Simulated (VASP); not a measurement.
# Cd3O2 (Im-3m) in VASP: relaxation of cell and atoms with PBE

Aim: the relaxation of cell and atoms of Cd3O2 with PBE.

Everything below comes from runs of VASP 6.6.1. Logs are shortened: lines on timing, memory, paths and dates and some standing lists are left out, and cuts for length are marked.

**1. The cell of the first run**

It takes space group Im-3m (No. 229, cubic). Conventional cell: a = 7.398 Å, b = 7.398 Å, c = 7.398 Å, α = 90.00°, β = 90.00°, γ = 90.00°. Cd (site symmetry 4mm) has 2 O at 1.79 to 1.91 Å within 2.4 Å. O (site symmetry 4/mmm) has 2 Cd at 1.79 Å within 2.4 Å. Within 2.5 Å of O (site symmetry m-3m) lie 6 Cd at 1.91 Å.

The cell was generated, and may not be a known phase.

**2. Relaxation of cell and atoms, PBE**

INCAR

```
SYSTEM = Cd3O2
PREC = Accurate
ENCUT = 600
EDIFF = 1E-7
ISMEAR = 0
SIGMA = 0.2
LREAL = .FALSE.
LASPH = .TRUE.
NELM = 120
ALGO = Normal
ISIF = 3
LWAVE = .FALSE.
LCHARG = .FALSE.
GGA = PE
IBRION = 2
NSW = 36
EDIFFG = -0.08
GGA_COMPAT = .FALSE.
NELMIN = 4
```

KPOINTS

```
regular mesh
0
G
  3 3 3
  0 0 0
```

POSCAR

```
Cd3O2
1.0
   -3.6992482400      3.6992482400      3.6992482400
    3.6992482400     -3.6992482400      3.6992482400
    3.6992482400      3.6992482400     -3.6992482400
Cd O
6 4
Direct
    0.0000000000      0.7425044000      0.7425044000
    0.0000000000      0.2574956000      0.2574956000
    0.7425044000      0.0000000000      0.7425044000
    0.2574956000      0.0000000000      0.2574956000
    0.7425044000      0.7425044000      0.0000000000
    0.2574956000      0.2574956000      0.0000000000
    0.0000000000      0.5000000000      0.5000000000
    0.5000000000      0.0000000000      0.5000000000
    0.5000000000      0.5000000000      0.0000000000
    0.0000000000      0.0000000000      0.0000000000
```

Potentials or basis: VASP PAW PBE potentials, release 64 (Cd, O).

Launch:

```sh
$ cat potpaw_PBE.64/Cd/POTCAR potpaw_PBE.64/O/POTCAR > POTCAR
$ mpirun -np 1 vasp_std > vasp.out
```

OUTCAR:

```text
SYSTEM = Cd3O2
   PREC = Accurate
   ENCUT = 600
   EDIFF = 1E-7
   ISMEAR = 0
   LREAL = .FALSE.
   LASPH = .TRUE.
   NELM = 120
   ISIF = 3
   GGA = PE
   IBRION = 2
   NSW = 36
   EDIFFG = -0.08
   NELMIN = 4

 ion  position               nearest neighbor table
   1  0.000  0.743  0.743-   7 1.79  10 1.91   3 2.69   5 2.69   6 2.69   4 2.69   2 3.59
   2  0.000  0.257  0.257-   7 1.79  10 1.91   4 2.69   6 2.69   3 2.69   5 2.69   1 3.59
   3  0.743  0.000  0.743-   8 1.79  10 1.91   1 2.69   5 2.69   6 2.69   2 2.69   4 3.59
   4  0.257  0.000  0.257-   8 1.79  10 1.91   2 2.69   6 2.69   1 2.69   5 2.69   3 3.59
   5  0.743  0.743  0.000-   9 1.79  10 1.91   1 2.69   3 2.69   4 2.69   2 2.69   6 3.59
   6  0.257  0.257  0.000-   9 1.79  10 1.91   2 2.69   4 2.69   1 2.69   3 2.69   5 3.59
   7  0.000  0.500  0.500-   1 1.79   2 1.79
   8  0.500  0.000  0.500-   3 1.79   4 1.79
   9  0.500  0.500  0.000-   5 1.79   6 1.79
  10  0.000  0.000  0.000-   1 1.91   2 1.91   3 1.91   4 1.91   5 1.91   6 1.91

  LATTYP: Found a body centered cubic cell.
 ALAT       =     7.3984964800

  Lattice vectors:

 A1 = (  -3.6992482400,   3.6992482400,   3.6992482400)
 A2 = (   3.6992482400,  -3.6992482400,   3.6992482400)
 A3 = (   3.6992482400,   3.6992482400,  -3.6992482400)

Analysis of symmetry for initial positions (statically):
=====================================================================
 Subroutine PRICEL returns:
 Original cell was already a primitive cell.

 Routine SETGRP: Setting up the symmetry group for a
 body centered cubic supercell.

 Subroutine GETGRP returns: Found 48 space group operations
 (whereof 48 operations were pure point group operations)
 out of a pool of 48 trial point group operations.

The static configuration has the point symmetry O_h .

Analysis of symmetry for dynamics (positions and initial velocities):
=====================================================================
 Subroutine PRICEL returns:
 Original cell was already a primitive cell.

 Routine SETGRP: Setting up the symmetry group for a
 body centered cubic supercell.

 Subroutine GETGRP returns: Found 48 space group operations
 (whereof 48 operations were pure point group operations)
 out of a pool of 48 trial point group operations.

The dynamic configuration has the point symmetry O_h .

 Subroutine INISYM returns: Found 48 space group operations
 (whereof 48 operations are pure point group operations),
 and found     1 'primitive' translations

----------------------------------------------------------------------------------------

                                     Primitive cell

  volume of cell :     202.4885

  direct lattice vectors                    reciprocal lattice vectors
    -3.699248240  3.699248240  3.699248240     0.000000000  0.135162597  0.135162597
     3.699248240 -3.699248240  3.699248240     0.135162597  0.000000000  0.135162597
     3.699248240  3.699248240 -3.699248240     0.135162597  0.135162597  0.000000000

  length of vectors
     6.407285901  6.407285901  6.407285901     0.191148778  0.191148778  0.191148778

  position of ions in fractional coordinates (direct lattice)
     0.000000000  0.742504400  0.742504400
     0.000000000  0.257495600  0.257495600
     0.742504400  0.000000000  0.742504400
     0.257495600  0.000000000  0.257495600
     0.742504400  0.742504400  0.000000000
     0.257495600  0.257495600  0.000000000
     0.000000000  0.500000000  0.500000000
     0.500000000  0.000000000  0.500000000
     0.500000000  0.500000000  0.000000000
     0.000000000  0.000000000  0.000000000

  ion indices of the primitive-cell ions
   primitive index   ion index
                 1           1
                 2           2
                 3           3
                 4           4
                 5           5
                 6           6
                 7           7
                 8           8
                 9           9
                10          10

----------------------------------------------------------------------------------------

 KPOINTS: regular mesh

Automatic generation of k-mesh.
 Grid dimensions read from file:
 generate k-points for:    3    3    3

 Generating k-lattice:

  Cartesian coordinates                     Fractional coordinates (reciprocal lattice)
     0.000000000  0.045054199  0.045054199     0.333333333  0.000000000  0.000000000
     0.045054199  0.000000000  0.045054199     0.000000000  0.333333333  0.000000000
     0.045054199  0.045054199  0.000000000     0.000000000  0.000000000  0.333333333

  Length of vectors
     0.063716259  0.063716259  0.063716259

  Shift w.r.t. Gamma in fractional coordinates (k-lattice)
     0.000000000  0.000000000  0.000000000

 Subroutine IBZKPT returns following result:
 ===========================================

 Found      4 irreducible k-points:

 Following reciprocal coordinates:
            Coordinates               Weight
  0.000000  0.000000  0.000000      1.000000
  0.333333  0.000000  0.000000     12.000000
  0.333333  0.333333  0.000000      8.000000
 -0.333333  0.333333  0.333333      6.000000
   k-points           NKPTS =      4   k-points in BZ     NKDIM =      4   number of bands    NBANDS=     57
   number of dos      NEDOS =    301   number of ions     NIONS =     10
   total plane-waves  NPLWV = 157464
   dimension x,y,z NGX =    54 NGY =   54 NGZ =   54
   dimension x,y,z NGXF=   108 NGYF=  108 NGZF=  108
   ions per type =               6   4
   NGX,Y,Z   is equivalent  to a cutoff of  14.01, 14.01, 14.01 a.u.
   NGXF,Y,Z  is equivalent  to a cutoff of  28.02, 28.02, 28.02 a.u.
 SYSTEM =  Cd3O2
   PREC   = accura    normal or accurate (medium, high low for compatibility)
   ISTART =      0    job   : 0-new  1-cont  2-samecut
   ICHARG =      2    charge: 1-file 2-atom 10-const
   ISPIN  =      1    spin polarized calculation?
   LNONCOLLINEAR =      F non collinear calculations
   LSORBIT =      F    spin-orbit coupling
   LASPH  =      T    aspherical Exc in radial PAW
   ENCUT  =  600.0 eV  44.10 Ry    6.64 a.u.  12.80 12.80 12.80*2*pi/ulx,y,z
   NELM   =    120;   NELMIN=  4; NELMDL= -5     # of ELM steps
   EDIFF  = 0.1E-06   stopping-criterion for ELM
   LREAL  =      F    real-space projection
   EDIFFG = -.8E-01   stopping-criterion for IOM
   NSW    =     36    number of steps for IOM
   IBRION =      2    ionic relax: 0-MD 1-quasi-New 2-CG
   NFREE  =      1    steps in history (QN), initial steepest desc. (CG)
   ISIF   =      3    stress and relaxation
   ISYM   =      2    0-nonsym 1-usesym 2-fastsym
   POTIM  = 0.5000    time-step for ionic-motion
   TEBEG  =    0.0;   TEEND  =   0.0 temperature during run
   PSTRESS=    0.0 pullay stress
   NELECT =      96.0000    total number of electrons
   NUPDOWN=      -1.0000    fix difference up-down
   EMIN   =  10.00;   EMAX   =-10.00  energy-range for DOS
   EFERMI =   0.00;   METHOD = LEGACY
   ISMEAR =     0;   SIGMA  =   0.20  broadening in eV -4-tet -1-fermi 0-gaus
   EFERMI_NEDOS =   21; number of points for ismear=-14 and -15
   IALGO  =     38    algorithm
   IMIX   =      4    mixing-type and parameters
     AMIX     =   0.40;   BMIX     =  1.00
     AMIX_MAG =   1.60;   BMIX_MAG =  1.00
  volume/ion in A,a.u.               =      20.25       136.65
  Fermi-wavevector in a.u.,A,eV,Ry     =   1.276532  2.412296 22.171162  1.629534
  Thomas-Fermi vector in A             =   2.409183
   LORBIT       =      0    0 simple, 1 ext, 2 COOP (PROOUT), +10 PAW based schemes
   GGA     = PE    functional components
   LHFCALC =     F    Hartree Fock is set to
   AEXX    =    0.0000 exact exchange contribution
   IVDW    =     0    specifies the selected vdW correction
   LEPSILON=     F    determine dielectric tensor
   LRPA    =     F    only Hartree local field effects (RPA)
 conjugate gradient relaxation of ions
 non-spin polarized calculation
 Gauss-broadening in eV      SIGMA  =   0.20
  energy-cutoff  :      600.00
  volume of cell :      202.49
 maximum number of plane-waves:      6819
 NGX is ok and might be reduce to    54

--------------------------------------- Ionic step        1  -------------------------------------------

 number of electron      96.0000000 magnetization

 Free energy of the ion-electron system (eV)
  ---------------------------------------------------
  ext. energy  EPLUGINS =         0.00000000
  ---------------------------------------------------
  free energy    TOTEN  =       -11.85594165 eV

  energy without entropy =      -11.70705982  energy(sigma->0) =      -11.78150074

 E-fermi :   2.2732     XC(G=0):  -9.2878

 val. band max:        2.1118405425   @ k =   0.3333   0.3333   0.0000
 cond. band min:       2.3139254996   @ k =   0.3333   0.0000   0.0000
 fundamental gap:      0.2020849571
 Fermi energy:         2.2732413342

 k-point     1 :       0.0000    0.0000    0.0000
  band No.  band energies     occupation
      1     -23.1705      2.00000
      2     -17.3841      2.00000
      3     -17.3841      2.00000
      4     -17.2677      2.00000
      5     -12.0611      2.00000
      6     -12.0611      2.00000
[... 534 lines left out ...]
  energy  without entropy=      -24.2246077009  energy(sigma->0) =      -24.27319894

--------------------------------------- Ionic step        8  -------------------------------------------

 number of electron      95.9999958 magnetization

 Free energy of the ion-electron system (eV)
  ---------------------------------------------------
  ext. energy  EPLUGINS =         0.00000000
  ---------------------------------------------------
  free energy    TOTEN  =       -24.35269654 eV

  energy without entropy =      -24.25894336  energy(sigma->0) =      -24.30581995

 E-fermi :  -0.5513     XC(G=0):  -7.1878

 val. band max:       -0.5852121061   @ k =   0.3333   0.0000   0.0000
 cond. band min:      -0.2433768513   @ k =  -0.3333   0.3333   0.3333
 fundamental gap:      0.3418352548
 Fermi energy:        -0.5513338173

 k-point     1 :       0.0000    0.0000    0.0000
  band No.  band energies     occupation
      1     -20.0566      2.00000
      2     -17.9712      2.00000
      3     -17.9712      2.00000
      4     -17.9567      2.00000
      5     -10.4082      2.00000
      6     -10.4082      2.00000
[... 266 lines left out ...]
  FREE ENERGIE OF THE ION-ELECTRON SYSTEM (eV)
  ---------------------------------------------------
  free  energy   TOTEN  =       -24.3526965362 eV

  energy  without entropy=      -24.2589433638  energy(sigma->0) =      -24.30581995

 reached required accuracy - stopping structural energy minimisation
```

Wall time 12 min (1 thread of Intel Xeon 8259CL, shared host); peak memory 0.43 GiB.

What came out:

```yaml
Free_energy: -24.3527 eV
Relaxed_volume: 32.70 Å³/atom
Relaxed_cell: a = 7.517 Å, b = 7.517 Å, c = 7.517 Å, α = 109.47°, β = 109.47°, γ = 109.47°
Space_group_after_relaxing_to_0.1_Å: Im-3m (No. 229)
Energy_gained_by_relaxing: 1249.7 meV/atom
Ionic_steps: 8
Pressure_after_relaxing: -0.3 GPa
Largest_force_after_relaxing: 0.040 eV/Å
Band_gap_on_the_k_mesh: zero (bands 48 and 49 overlap by 1.01 eV)
```

Forces in eV/Å, atoms in the order of the input:
```
Cd   0.040  0.000  0.000
Cd  -0.040  0.000  0.000
Cd   0.000  0.040  0.000
Cd   0.000 -0.040  0.000
Cd   0.000  0.000  0.040
Cd   0.000  0.000 -0.040
O    0.000  0.000  0.000
O    0.000  0.000  0.000
O    0.000  0.000  0.000
O    0.000  0.000  0.000
```

Step by step:
```
step  energy change (eV)  largest force (eV/Å)  pressure (GPa)  volume (Å³)
   1              0.0000                4.2958           47.97       202.49
   2             -9.7110                0.2875           -5.87       437.20
   3            -12.2711                1.4417            2.09       317.05
   4            -12.2859                1.3570            0.66       329.32
   5            -12.2913                1.3799            0.98       326.37
   6            -12.4192                0.3832           -1.67       337.73
   7            -12.4658                0.1668           -0.87       333.68
   8            -12.4968                0.0404           -0.28       326.97
```

Final structure:
```cif
data_structure
_symmetry_space_group_name_H-M 'P 1'
_symmetry_Int_Tables_number 1
_cell_length_a 7.5170
_cell_length_b 7.5170
_cell_length_c 7.5170
_cell_angle_alpha 109.471
_cell_angle_beta 109.471
_cell_angle_gamma 109.471
_cell_volume 326.97
loop_
_atom_site_label
_atom_site_type_symbol
_atom_site_fract_x
_atom_site_fract_y
_atom_site_fract_z
_atom_site_occupancy
Cd1 Cd 0.00000 0.72894 0.72894 1
Cd2 Cd 0.00000 0.27106 0.27106 1
Cd3 Cd 0.72894 0.00000 0.72894 1
Cd4 Cd 0.27106 0.00000 0.27106 1
Cd5 Cd 0.72894 0.72894 0.00000 1
Cd6 Cd 0.27106 0.27106 0.00000 1
O1 O 0.00000 0.50000 0.50000 1
O2 O 0.50000 0.00000 0.50000 1
O3 O 0.50000 0.50000 0.00000 1
O4 O 0.00000 0.00000 0.00000 1
```

Caveat: the k points lie up to 0.34 Å⁻¹ apart in the final cell, too coarse for converged energies and pressures of a metal; the volume moved by over 15 % at a fixed basis, so the end points are rough; the relaxation stopped at a loose force limit of 0.08 eV/Å, so its end isn't a converged minimum.

The gap in the log of VASP goes by the Fermi energy; the results here count the filled bands.